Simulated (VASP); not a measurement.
Wanted: the native input for a VASP 6.6.1 run.

| Property | Result |
| --- | --- |
| Task | relaxation of cell and atoms |
| Functional | PBE |
| Potentials or basis | VASP PAW PBE potentials, release 64 (Nb_sv, Sn_d, Se) |
| Cutoff | 500 eV |
| k mesh | 3 × 3 × 3 |
| Occupations | gaussian, width 0.15 eV |
| Spin | no spin polarisation |
| Dipole correction | no |
| Further INCAR settings | ALGO = Normal; EDIFF = 1e-07; IBRION = 2; EDIFFG = -0.08; NSW = 36; ISIF = 3 |

The structure of NbSnSe4 lies in POSCAR:

```
NbSnSe4
1.0
    0.0000000000      4.1839123300      4.1839123300
    4.1839123300      0.0000000000      4.1839123300
    4.1839123300      4.1839123300      0.0000000000
Nb Sn Se
1 1 4
Direct
    0.5000000000      0.5000000000      0.5000000000
    0.2500000000      0.2500000000      0.2500000000
    0.8741550000      0.8741550000      0.3775349900
    0.3775349900      0.8741550000      0.8741550000
    0.8741550000      0.8741550000      0.8741550000
    0.8741550000      0.3775349900      0.8741550000
```

The cell was built from a structure type or drawn by symmetry, and may not be a known phase.

These files were run (other wordings do the same):

INCAR

```
PREC = Accurate
ENCUT = 500
EDIFF = 1E-7
ISMEAR = 0
SIGMA = 0.15
LREAL = False
LASPH = True
NELM = 120
ALGO = Normal
ISIF = 3
LWAVE = False
LCHARG = False
GGA = PE
IBRION = 2
NSW = 36
EDIFFG = -0.08
GGA_COMPAT = False
NELMIN = 4
```

KPOINTS

```
regular mesh
0
Gamma
  3 3 3
```

Potentials or basis: VASP PAW PBE potentials, release 64 (Nb_sv, Sn_d, Se).

Command:

```bash
$ cat potpaw_PBE.64/Nb_sv/POTCAR potpaw_PBE.64/Sn_d/POTCAR potpaw_PBE.64/Se/POTCAR > POTCAR
$ mpirun -np 1 vasp_std > vasp.out
```

Results of the run:

| Property | Result |
| --- | --- |
| Relaxed volume | 21.40 Å³/atom |
| Relaxed cell | a = 5.663 Å, b = 5.663 Å, c = 5.663 Å, α = 60.00°, β = 60.00°, γ = 60.00° |
| Space group after relaxing (to 0.1 Å) | F-43m (No. 216) |
| Energy gained by relaxing | 73.8 meV/atom |
| Ionic steps | 3 |
| Pressure after relaxing | 0.0 GPa |
| Largest force after relaxing | 0.063 eV/Å |
| Band gap on the k mesh | zero (an odd number of electrons rules out a gap without spin polarisation) |

Caveat: the k points lie up to 0.45 Å⁻¹ apart in the final cell, too coarse for converged energies and pressures of a metal; spin-orbit coupling is left out, which moves the levels of the heavy elements; the relaxation stopped at a loose force limit of 0.08 eV/Å, so its end isn't a converged minimum.

It took 110 s on 1 thread of Intel(R) Xeon(R) Platinum 8488C (Sapphire Rapids), on a shared host, peak memory 0.33 GiB.
